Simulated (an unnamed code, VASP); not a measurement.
HfSi4: VASP beside the unnamed code

```
Hf Si
1.0
    -2.93544    2.93544    2.93544
     2.93544   -2.93544    2.93544
     2.93544    2.93544   -2.93544
Hf Si
1 4
Direct
  0.00000 0.00000 0.00000
  0.00000 0.00000 0.50000
  0.00000 0.50000 0.00000
  0.50000 0.00000 0.00000
  0.50000 0.50000 0.50000
```

Change from the starting cell: species swapped into the MnGa4 type (Im-3m, No. 229).

Alike in both runs: functional PBE; k mesh 4 × 4 × 4; occupations gaussian, width 0.1 eV; no spin polarisation.

The unnamed code relaxed the structure, and its values are those at the end. VASP's run is a single point on that final structure, the one shown.

|  | VASP | unnamed code |
| --- | --- | --- |
| version | VASP 6.6.1 | unnamed code |
| potentials or method | VASP PAW PBE potentials, release 64 (Hf_pv, Si) | scalar-relativistic, plane waves, PAW |
| plane-wave cutoff (eV) | 520 | 420 |
| valence electrons in the cell | 26 | 42 |

The unnamed code gave:

```
gap on the k mesh at the Fermi level (eV) : none
pressure (GPa)                            : 0.0
```

**Question.** Which values does VASP return?

**Answer.** gap on the k mesh at the Fermi level (eV): none; pressure (GPa): 0.5.

A gap of «none» marks a metal or a gap that the smearing closes. VASP's potentials hold 26 valence electrons a cell and the unnamed code's 42, so a difference there can come from the potentials and not from the codes.

The k mesh is coarse, so the values compare programs but aren't converged. Spin-orbit coupling is off throughout.

How long it took:

|  | VASP | unnamed code |
| --- | --- | --- |
| wall time | not given | 31 s |
| run on | 1 core | 1 thread |
| processor | Intel Xeon Platinum 8488C (Sapphire Rapids) | Intel Xeon at 2.5 GHz (Skylake/Cascade Lake) |
| launch command | `mpirun -np 1 vasp_std > vasp.out` | `dft run input.yaml --threads 1 --pin off --max-ram 2560MiB --backend cpu --events-out ev --progress --plain --runs-dir out` |

Each time is that of a single run on a host shared with other jobs, which can slow it. The unnamed code's time covers its whole relaxation, of 7 steps. The unnamed code was a development build.
